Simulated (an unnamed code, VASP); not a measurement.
One calculation of BaF2, two programs

```
Ba F
1.0
     0.00000    3.10005    3.10005
     3.10005    0.00000    3.10005
     3.10005    3.10005    0.00000
Ba F
1 2
Direct
  0.00000 0.00000 0.00000
  0.75000 0.75000 0.75000
  0.25000 0.25000 0.25000
```

Alike in both runs: task single point; functional PBE; k mesh 8 × 8 × 8; occupations gaussian, width 0.025 eV; no spin polarisation.

```csv
,VASP,unnamed code
version,VASP 6.6.1,unnamed code
potentials or method,"VASP PAW PBE potentials, release 64 (Ba_sv, F)",unnamed-code PAW
plane-wave cutoff (eV),600,420
valence electrons in the cell,24,24
```

VASP gave:

* gap on the k mesh at the Fermi level (eV): 6.76
* least direct gap on the mesh (eV): 6.84
* pressure (GPa): 2.3

Problem. Which values does the unnamed code return?

Solution. gap on the k mesh at the Fermi level (eV): 6.83; least direct gap on the mesh (eV): 6.93; pressure (GPa): 1.3.

Spin-orbit coupling is off throughout.

Run times:

|  | VASP | unnamed code |
| --- | --- | --- |
| wall time | not given | 0.46 s |
| run on | 1 core | 2 threads |
| processor | Intel Xeon 8259CL | AMD EPYC 9R45 (Zen 5) |
| launch command | `mpirun -np 1 vasp_std > vasp.out` | `dft run input.yaml --threads 2 --pin off --max-ram 5632MiB --backend cpu --events-out ev --progress --plain --runs-dir out` |

Each run was timed once on a host shared with other jobs, which can slow it. A time includes anything else that the run computed. The unnamed code was a development build. These times show the scale of the cost.
